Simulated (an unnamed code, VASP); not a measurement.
# Ti3Br: VASP beside the unnamed code

```
Ti Br
1.0
     0.00000    3.26661    3.26661
     3.26661    0.00000    3.26661
     3.26661    3.26661    0.00000
Ti Br
3 1
Direct
  0.75000 0.75000 0.75000
  0.25000 0.25000 0.25000
  0.50000 0.50000 0.50000
  0.00000 0.00000 0.00000
```

Change from the starting cell: species swapped into the CrFe3 type (Fm-3m, No. 225).

Alike in both runs: functional PBE; k mesh 12 × 12 × 12; occupations gaussian, width 0.1 eV; collinear spin.

The unnamed code relaxed the structure, and its values are those at the end. VASP's run is a single point on that final structure, the one shown.

|  | VASP | unnamed code |
| --- | --- | --- |
| version | VASP 6.6.1 | unnamed code |
| potentials or method | VASP PAW PBE potentials, release 64 (Ti_sv, Br) | scalar-relativistic, plane waves, PAW |
| plane-wave cutoff (eV) | 520 | 420 |
| valence electrons in the cell | 43 | 43 |

```tsv
	VASP	unnamed code	unnamed code less VASP
gap on the k mesh at the Fermi level (eV)	none	none	-
pressure (GPa)	-0.1	0.0	+0.10
net moment per atom (μB)	0.00	0.00	-0.001
```

A gap of «none» marks a metal or a gap that the smearing closes. The unnamed code's warnings: seeded moment not kept.

Run times:

|  | VASP | unnamed code |
| --- | --- | --- |
| wall time | not given | 27 s |
| run on | 1 core | 1 thread |
| processor | Intel Xeon 6975P-C (Granite Rapids) | AMD EPYC 9R45 (Zen 5) |
| launch command | `mpirun -np 1 vasp_std > vasp.out` | `dft run input.yaml --threads 1 --pin off --max-ram 2560MiB --backend cpu --events-out ev --progress --plain --runs-dir out` |

Each time is that of a single run on a shared host, so it is rough. The unnamed code's time covers its whole relaxation, of 4 steps. The unnamed code was a development build. These times show the scale of the cost.
